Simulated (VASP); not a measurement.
# PtS2 (P1) in VASP: notebook

The runs below take PtS2 through single point, with PBE+D3(BJ).

All numbers are computed with VASP 6.6.1; they aren't measurements. Logs are shortened: lines on timing, memory, paths and dates and some standing lists are left out, and cuts for length are marked.

### 1 The cell of the first run

The typed cell holds 3 atoms: a = 3.583 Å, b = 3.583 Å, c = 4.663 Å, α = 90.00°, β = 90.00°, γ = 120.00°.

### 2 Single point, PBE+D3(BJ) (atoms displaced along several vibrational modes)

File INCAR:

```
ALGO = Normal
EDIFF = 1E-6
ENCUT = 500
GGA = PE
GGA_COMPAT = False
ISIF = 2
ISMEAR = 0
IVDW = 12
LASPH = True
LCHARG = False
LREAL = False
LWAVE = False
NBANDS = 18
NELM = 120
PREC = Accurate
SIGMA = 0.03
```

File KPOINTS:

```
k-points
0
Gamma
  12 12 8
```

File POSCAR:

```
PtS2
1.0
    3.5832742325      0.0000000000      0.0000000000
   -1.7916371163      3.1032065141      0.0000000000
    0.0000000000      0.0000000000      4.6628322088
Pt S
1 2
Direct
    0.0035773087      0.0000000000      0.0000000000
    0.2936489579      0.6666666667      0.2587415406
    0.6845832412      0.3333333333      0.7412584594
```

Potentials or basis: VASP PAW PBE potentials, release 64 (Pt, S).

The run is started by

```sh
$ cat potpaw_PBE.64/Pt/POTCAR potpaw_PBE.64/S/POTCAR > POTCAR
$ mpirun -np 1 vasp_std > vasp.out
```

OUTCAR:

```text
EDIFF = 1E-6
   ENCUT = 500
   GGA = PE
   ISIF = 2
   ISMEAR = 0
   IVDW = 12
   LASPH = True
   LREAL = False
   NELM = 120
   PREC = Accurate
 IVDW          = 12

 ion  position               nearest neighbor table
   1  0.004  0.000  0.000-   2 2.28   3 2.36   3 2.40   2 2.40   3 2.43   2 2.51
   2  0.294  0.667  0.259-   1 2.28   1 2.40   1 2.51
   3  0.685  0.333  0.741-   1 2.36   1 2.40   1 2.43

  LATTYP: Found a hexagonal cell.
 ALAT       =     3.5832742325
 C/A-ratio  =     1.3012769624

  Lattice vectors:

 A1 = (   3.5832742325,   0.0000000000,   0.0000000000)
 A2 = (  -1.7916371163,   3.1032065141,   0.0000000000)
 A3 = (   0.0000000000,   0.0000000000,   4.6628322088)

Analysis of symmetry for initial positions (statically):
=====================================================================
 Subroutine PRICEL returns:
 Original cell was already a primitive cell.

 Routine SETGRP: Setting up the symmetry group for a
 hexagonal supercell.

 Subroutine GETGRP returns: Found  1 space group operations
 (whereof  1 operations were pure point group operations)
 out of a pool of 24 trial point group operations.

The static configuration has the point symmetry C_1 .

Analysis of symmetry for dynamics (positions and initial velocities):
=====================================================================
 Subroutine PRICEL returns:
 Original cell was already a primitive cell.

 Routine SETGRP: Setting up the symmetry group for a
 hexagonal supercell.

 Subroutine GETGRP returns: Found  1 space group operations
 (whereof  1 operations were pure point group operations)
 out of a pool of 24 trial point group operations.

The dynamic configuration has the point symmetry C_1 .

 Subroutine INISYM returns: Found  1 space group operations
 (whereof  1 operations are pure point group operations),
 and found     1 'primitive' translations

----------------------------------------------------------------------------------------

                                     Primitive cell

  volume of cell :      51.8490

  direct lattice vectors                    reciprocal lattice vectors
     3.583274232  0.000000000  0.000000000     0.279074370  0.161123663  0.000000000
    -1.791637116  3.103206514  0.000000000     0.000000000  0.322247326  0.000000000
     0.000000000  0.000000000  4.662832209     0.000000000  0.000000000  0.214461931

  length of vectors
     3.583274232  3.583274233  4.662832209     0.322247326  0.322247326  0.214461931

  position of ions in fractional coordinates (direct lattice)
     0.003577309  0.000000000  0.000000000
     0.293648958  0.666666667  0.258741541
     0.684583241  0.333333333  0.741258459

  ion indices of the primitive-cell ions
   primitive index   ion index
                 1           1
                 2           2
                 3           3

----------------------------------------------------------------------------------------

 KPOINTS: k-points

Automatic generation of k-mesh.
 Grid dimensions read from file:
 generate k-points for:   12   12    8

 Generating k-lattice:

  Cartesian coordinates                     Fractional coordinates (reciprocal lattice)
     0.023256198  0.013426972  0.000000000     0.083333333  0.000000000  0.000000000
     0.000000000  0.026853944  0.000000000     0.000000000  0.083333333  0.000000000
     0.000000000  0.000000000  0.026807741     0.000000000  0.000000000  0.125000000

  Length of vectors
     0.026853944  0.026853944  0.026807741

  Shift w.r.t. Gamma in fractional coordinates (k-lattice)
     0.000000000  0.000000000  0.000000000

 Subroutine IBZKPT returns following result:
 ===========================================

 Found    580 irreducible k-points:

 Following reciprocal coordinates:
            Coordinates               Weight
  0.000000  0.000000  0.000000      1.000000
  0.083333  0.000000  0.000000      2.000000
  0.000000  0.083333  0.000000      2.000000
 -0.083333  0.083333  0.000000      2.000000
  0.166667  0.000000  0.000000      2.000000
  0.000000  0.166667  0.000000      2.000000
[... 16 lines left out ...]
  0.166667  0.083333  0.000000      2.000000
 -0.083333  0.250000  0.000000      2.000000
 [... further k-points ...]
   k-points           NKPTS =    580   k-points in BZ     NKDIM =    580   number of bands    NBANDS=     18
   number of dos      NEDOS =    301   number of ions     NIONS =      3
   total plane-waves  NPLWV =  28224
   dimension x,y,z NGX =    28 NGY =   28 NGZ =   36
   dimension x,y,z NGXF=    56 NGYF=   56 NGZF=   72
   ions per type =               1   2
   NGX,Y,Z   is equivalent  to a cutoff of  12.99, 12.99, 12.84 a.u.
   NGXF,Y,Z  is equivalent  to a cutoff of  25.98, 25.98, 25.67 a.u.
 SYSTEM =  unknown system
   PREC   = accura    normal or accurate (medium, high low for compatibility)
   ISTART =      0    job   : 0-new  1-cont  2-samecut
   ICHARG =      2    charge: 1-file 2-atom 10-const
   ISPIN  =      1    spin polarized calculation?
   LNONCOLLINEAR =      F non collinear calculations
   LSORBIT =      F    spin-orbit coupling
   LASPH  =      T    aspherical Exc in radial PAW
   ENCUT  =  500.0 eV  36.75 Ry    6.06 a.u.   6.53  6.53  8.50*2*pi/ulx,y,z
   NELM   =    120;   NELMIN=  2; NELMDL= -5     # of ELM steps
   EDIFF  = 0.1E-05   stopping-criterion for ELM
   LREAL  =      F    real-space projection
   EDIFFG = 0.1E-04   stopping-criterion for IOM
   NSW    =      0    number of steps for IOM
   IBRION =     -1    ionic relax: 0-MD 1-quasi-New 2-CG
   NFREE  =      0    steps in history (QN), initial steepest desc. (CG)
   ISIF   =      2    stress and relaxation
   ISYM   =      2    0-nonsym 1-usesym 2-fastsym
   POTIM  = 0.5000    time-step for ionic-motion
   TEBEG  =    0.0;   TEEND  =   0.0 temperature during run
   PSTRESS=    0.0 pullay stress
   NELECT =      22.0000    total number of electrons
   NUPDOWN=      -1.0000    fix difference up-down
   EMIN   =  10.00;   EMAX   =-10.00  energy-range for DOS
   EFERMI =   0.00;   METHOD = LEGACY
   ISMEAR =     0;   SIGMA  =   0.03  broadening in eV -4-tet -1-fermi 0-gaus
   EFERMI_NEDOS =   21; number of points for ismear=-14 and -15
   IALGO  =     38    algorithm
   IMIX   =      4    mixing-type and parameters
     AMIX     =   0.40;   BMIX     =  1.00
     AMIX_MAG =   1.60;   BMIX_MAG =  1.00
  volume/ion in A,a.u.               =      17.28       116.63
  Fermi-wavevector in a.u.,A,eV,Ry     =   1.230181  2.324704 20.590301  1.513344
  Thomas-Fermi vector in A             =   2.365039
   LORBIT       =      0    0 simple, 1 ext, 2 COOP (PROOUT), +10 PAW based schemes
   GGA     = PE    functional components
   LHFCALC =     F    Hartree Fock is set to
   AEXX    =    0.0000 exact exchange contribution
   IVDW    =    12    specifies the selected vdW correction
   LEPSILON=     F    determine dielectric tensor
   LRPA    =     F    only Hartree local field effects (RPA)
 non-spin polarized calculation
 Gauss-broadening in eV      SIGMA  =   0.03
  energy-cutoff  :      500.00
  volume of cell :       51.85
 maximum number of plane-waves:      1350
 NGX is ok and might be reduce to    28

 number of electron      21.9999998 magnetization

 Free energy of the ion-electron system (eV)
  ---------------------------------------------------
  ext. energy  EPLUGINS =         0.00000000
  ---------------------------------------------------
  free energy    TOTEN  =       -15.18683146 eV

  energy without entropy =      -15.18679873  energy(sigma->0) =      -15.18681509

 E-fermi :   7.9005     XC(G=0): -11.0388

 val. band max:        7.8121260585   @ k =   0.0833  -0.0833   0.1250
 cond. band min:       7.9014972427   @ k =  -0.3333  -0.0000   0.2500
 fundamental gap:      0.0893711842
 Fermi energy:         7.9005154099

 k-point     1 :       0.0000    0.0000    0.0000
  band No.  band energies     occupation
      1      -8.0280      2.00000
      2      -4.5728      2.00000
      3       0.2612      2.00000
      4       0.7753      2.00000
      5       1.0193      2.00000
      6       3.6489      2.00000
[... 10 lines left out ...]
     17      15.8538      0.00000
     18      19.7826      0.00000

 k-point     2 :       0.0833    0.0000    0.0000
  band No.  band energies     occupation
      1      -7.9448      2.00000
      2      -4.6301      2.00000
      3       0.3450      2.00000
      4       0.8231      2.00000
      5       1.1017      2.00000
      6       3.5841      2.00000
[... 10 lines left out ...]
     17      16.0528      0.00000
     18      18.8519      0.00000

 k-point     3 :       0.0000    0.0833    0.0000
  band No.  band energies     occupation
      1      -7.9413      2.00000
      2      -4.6367      2.00000
      3       0.3565      2.00000
      4       0.8628      2.00000
      5       1.0853      2.00000
      6       3.5190      2.00000
[... 10 lines left out ...]
     17      15.9186      0.00000
     18      18.4999      0.00000

 k-point     4 :      -0.0833    0.0833    0.0000
  band No.  band energies     occupation
      1      -7.9394      2.00000
      2      -4.6415      2.00000
      3       0.3687      2.00000
      4       0.8815      2.00000
      5       1.0913      2.00000
      6       3.4918      2.00000
[... 375 lines left out ...]
      4       0.9800      2.00000
      5       1.2600      2.00000
      6       3.3269      2.00000
[... 10 lines left out ...]
     17      16.2639      0.00000
     18      17.6779      0.00000

 k-point    23 :       0.1667    0.0833    0.0000
  band No.  band energies     occupation
      1      -7.4731      2.00000
      2      -4.9194      2.00000
      3       0.7512      2.00000
      4       1.1145      2.00000
      5       1.5004      2.00000
      6       2.9984      2.00000
[... 10 lines left out ...]
     17      16.8458      0.00000
     18      17.1112      0.00000

 k-point    24 :      -0.0833    0.2500    0.0000
  band No.  band energies     occupation
      1      -7.4412      2.00000
      2      -4.9625      2.00000
      3       0.9369      2.00000
      4       1.2951      2.00000
      5       1.5340      2.00000
      6       2.6855      2.00000
[... 10 lines left out ...]
     17      16.3743      0.00000
     18      17.1298      0.00000

 [... further k-points ...]

------------------------ aborting loop because EDIFF is reached ----------------------------------------

 Edisp (eV)   -1.35405

 E8    (eV) :    -0.5437

  FORCE on cell =-STRESS in cart. coord.  units (eV):
  Direction    XX          YY          ZZ          XY          YZ          ZX
  --------------------------------------------------------------------------------------
  -------------------------------------------------------------------------------------
  Total       0.42462     0.06218     0.34409    -1.02039    -0.34033     2.03971
  in kB      13.12096     1.92130    10.63258   -31.53094   -10.51647    63.02881
  external pressure =        8.56 kB  Pullay stress =        0.00 kB

 VOLUME and BASIS-vectors are now :
 -----------------------------------------------------------------------------
  energy-cutoff  :      500.00
  volume of cell :       51.85
      direct lattice vectors                 reciprocal lattice vectors
     3.583274232  0.000000000  0.000000000     0.279074370  0.161123663  0.000000000
    -1.791637116  3.103206514  0.000000000     0.000000000  0.322247326  0.000000000
     0.000000000  0.000000000  4.662832209     0.000000000  0.000000000  0.214461931

 POSITION                                       TOTAL-FORCE (eV/Angst)
 -----------------------------------------------------------------------------------
      0.01282      0.00000      0.00000        -0.850677      0.166751     -0.194690
     -0.14220      2.06880      1.20647         1.462476     -0.229189      0.260027
      1.85584      1.03440      3.45636        -0.611800      0.062438     -0.065337
 -----------------------------------------------------------------------------------
    total drift:                                0.000037     -0.000000     -0.000004

  FREE ENERGIE OF THE ION-ELECTRON SYSTEM (eV)
  ---------------------------------------------------
  free  energy   TOTEN  =       -16.5408793514 eV

  energy  without entropy=      -16.5408466248  energy(sigma->0) =      -16.54086299
```

Wall time 16 min (1 thread of Oxide Virtual Turin-like, shared host); peak memory 0.53 GiB.

Results:

```yaml
Free_energy: -16.5409 eV
Pressure: 0.9 GPa
Largest_force: 1.503 eV/Å
Band_gap_on_the_k_mesh: zero (bands 11 and 12 overlap by 0.09 eV)
Dispersion_energy_per_atom: -0.451 eV
```

Forces in eV/Å, atoms in the order of the input:
```
Pt  -0.851  0.167 -0.195
S    1.462 -0.229  0.260
S   -0.612  0.062 -0.065
```

Stress tensor (GPa, compression positive):
```
 1.31 -3.15  6.30
-3.15  0.19 -1.05
 6.30 -1.05  1.06
```

Levels at points of the mesh, in eV from the Fermi level:
| k point | band 9 | band 10 | band 11 | band 12 | band 13 | band 14 |
| --- | --- | --- | --- | --- | --- | --- |
| (0.00, 0.00, 0.00) | -1.84 | -1.20 | 0.10 | 0.89 | 1.60 | 3.70 |
| (0.50, 0.00, 0.00) | -3.50 | -3.27 | -2.92 | 0.51 | 2.57 | 5.44 |
| (0.00, 0.50, 0.00) | -3.60 | -3.37 | -2.85 | 0.82 | 2.25 | 5.46 |
| (0.50, 0.50, 0.00) | -3.66 | -3.52 | -2.81 | 1.15 | 2.11 | 5.18 |
| (0.00, 0.00, 0.50) | -2.09 | -1.99 | -1.47 | 2.12 | 2.43 | 5.32 |
| (0.50, 0.00, 0.50) | -3.17 | -3.03 | -1.19 | 1.03 | 1.80 | 4.66 |
| (0.00, 0.50, 0.50) | -3.27 | -2.97 | -1.37 | 0.72 | 1.80 | 4.81 |
| (0.50, 0.50, 0.50) | -3.29 | -3.04 | -1.74 | 0.58 | 1.67 | 5.18 |

Caveat: the cell differs from its parent crystal (atoms displaced along several vibrational modes); spin-orbit coupling is left out, which moves the levels of the heavy elements; forces of over 1 eV/Å act on the atoms, so gaps and moduli don't describe the material at rest.

### 3 Single point, PBE+D3(BJ) (atoms displaced along several vibrational modes)

File INCAR:

```
ALGO     = Normal         # electronic algorithm
EDIFF    = 1E-6           # SCF threshold, eV
ENCUT    = 500            # plane-wave cutoff, eV
GGA      = PE             # functional
GGA_COMPAT= False        
ISIF     = 2              # what is computed and relaxed
ISMEAR   = 0              # smearing method
IVDW     = 12             # dispersion correction
LASPH    = True           # aspherical terms in the spheres
LCHARG   = False          # write CHGCAR
LREAL    = False          # projectors in reciprocal space
LWAVE    = False          # write WAVECAR
NBANDS   = 18             # bands
NELM     = 120            # most SCF steps
PREC     = Accurate       # precision mode
SIGMA    = 0.03           # smearing width, eV
```

KPOINTS is that of step 2.

File POSCAR:

```
PtS2
1.0
    3.5832742325      0.0000000000      0.0000000000
   -1.7916371163      3.1032065141      0.0000000000
    0.0000000000      0.0000000000      4.6628322088
Pt S
1 2
Direct
    0.0035773087      0.0000000000      0.0000000000
    0.2744486412      0.6666666667      0.2587415406
    0.7037835579      0.3333333333      0.7412584594
```

Potentials or basis: VASP PAW PBE potentials, release 64 (Pt, S).

The run is started by

```sh
$ cat potpaw_PBE.64/Pt/POTCAR potpaw_PBE.64/S/POTCAR > POTCAR
$ mpirun -np 1 vasp_std > vasp.out
```

Wall time 13 min (1 thread of Oxide Virtual Turin-like, shared host); peak memory 0.54 GiB.

It converged, with:

- Free energy: -16.3522 eV
- Pressure: 2.9 GPa
- Largest force: 2.287 eV/Å
- Band gap on the k mesh: zero (bands 11 and 12 overlap by 0.20 eV)
- Dispersion energy per atom: -0.451 eV

Forces on the atoms (eV/Å):
```
Pt  -0.863  0.288 -0.334
S    2.125 -0.519  0.665
S   -1.263  0.231 -0.332
```

Stress tensor (GPa, compression positive):
```
 4.11 -5.25 10.38
-5.25  1.30 -2.64
10.38 -2.64  3.16
```

Levels at points of the mesh, in eV from the Fermi level:
```csv
k point,band 9,band 10,band 11,band 12,band 13,band 14
"(0.00, 0.00, 0.00)",-2.02,-1.01,0.17,0.75,1.89,3.76
"(0.50, 0.00, 0.00)",-3.42,-3.16,-2.82,0.38,2.74,5.60
"(0.00, 0.50, 0.00)",-3.61,-3.28,-2.74,0.89,2.17,5.78
"(0.50, 0.50, 0.00)",-3.74,-3.50,-2.70,1.42,2.01,5.11
"(0.00, 0.00, 0.50)",-2.10,-1.90,-1.41,2.05,2.54,5.27
"(0.50, 0.00, 0.50)",-3.11,-2.92,-0.97,1.18,1.97,4.50
"(0.00, 0.50, 0.50)",-3.18,-2.94,-1.16,0.66,2.02,4.61
"(0.50, 0.50, 0.50)",-3.26,-3.03,-1.83,0.47,1.72,5.34
```

Caveat: the cell differs from its parent crystal (atoms displaced along several vibrational modes); spin-orbit coupling is left out, which moves the levels of the heavy elements; forces of over 1 eV/Å act on the atoms, so gaps and moduli don't describe the material at rest.

The gap in the log of VASP goes by the Fermi energy; the results here count the filled bands.